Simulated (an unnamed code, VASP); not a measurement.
## Two plane-wave programs on BN

Contents of INCAR:

```
ALGO     = Normal         # electronic algorithm
EDIFF    = 1E-6           # SCF threshold, eV
EDIFFG   = -0.002         # ionic threshold
ENCUT    = 600            # plane-wave cutoff, eV
GGA      = PS             # functional
IBRION   = 2              # ionic algorithm
ISIF     = 3              # what is computed and relaxed
ISMEAR   = 0              # smearing method
IVDW     = 12             # dispersion correction
LASPH    = T              # aspherical terms in the spheres
LCHARG   = F              # write CHGCAR
LREAL    = F              # projectors in reciprocal space
LWAVE    = F              # write WAVECAR
NELM     = 100            # most SCF steps
NSW      = 100            # ionic steps
PREC     = Accurate       # precision mode
SIGMA    = 0.02           # smearing width, eV
```

KPOINTS

```
k-points
0
Gamma
  15 15 15
```

Contents of POSCAR:

```
BN
1.0
    1.2511217832      0.7223354983      3.3729344033
   -1.2511217832      0.7223354983      3.3729344033
    0.0000000000     -1.4446709967      3.3729344033
B N
1 1
Direct
    0.9996712000      0.9996712000      0.9996712000
    0.3327618000      0.3327618000      0.3327618000
```

Input for the unnamed code:

```yaml
crystal:
  lattice:
    - [1.2511217832, 0.7223354983, 3.3729344033]
    - [-1.2511217832, 0.7223354983, 3.3729344033]
    - [0.0, -1.4446709967, 3.3729344033]
  atoms:
    - { symbol: B, position: [0.9996712, 0.9996712, 0.9996712] }
    - { symbol: "N", position: [0.3327618, 0.3327618, 0.3327618] }
basis:
  ecutwfc: 420
kpoints:
  mp_grid: { grid: [15, 15, 15] }
hamiltonian:
  xc: pbesol
  dispersion: d3bj
  pseudopotentials: { kind: paw }
scf:
  occupations: { method: gaussian, width: 0.02 }
output:
  forces: true
  stress: true
  eigenvalues: true
relax:
  adjacent_minimum: "off"
  f_tol: 0.002
  max_steps: 80
  cell: { stress_tol: 0.02 }
```

Alike in both runs: task relaxation of cell and atoms; functional PBEsol; dispersion D3(BJ); k mesh 15 × 15 × 15; occupations gaussian, width 0.02 eV; no spin polarisation.

```csv
,VASP,unnamed code
version,VASP 6.6.1,unnamed code
potentials or method,"VASP PAW PBE potentials, release 64 (B, N)","scalar-relativistic, plane waves, PAW"
plane-wave cutoff (eV),600,420
valence electrons in the cell,8,8
```

The unnamed code gave:

* gap on the k mesh at the Fermi level, each at its own relaxed structure (eV): 4.04
* relaxed volume (Å³/atom): 8.63
* relaxed length of the cell vector where the two differ most in proportion (Å): 3.499

Problem. Estimate VASP's values.

Solution. gap on the k mesh at the Fermi level, each at its own relaxed structure (eV): 4.00; relaxed volume (Å³/atom): 8.56; relaxed length of the cell vector where the two differ most in proportion (Å): 3.474.

VASP's potentials were made for PBE, not for PBEsol.

Run times:

|  | unnamed code | VASP |
| --- | --- | --- |
| wall time | 36 s | not given |
| run on | 1 thread | 1 core |
| processor | Intel Xeon 6975P-C (Granite Rapids) | Intel Xeon Platinum 8488C (Sapphire Rapids) |
| launch command | `dft run input.yaml --threads 1 --pin off --max-ram 3072MiB --backend cpu --events-out ev --progress --plain --runs-dir out` | `mpirun -np 1 vasp_std > vasp.out` |

Each run was timed once on a host shared with other jobs, which can slow it. The unnamed code's time covers its whole relaxation, of 12 steps. The unnamed code was a development build. These times show the scale of the cost.
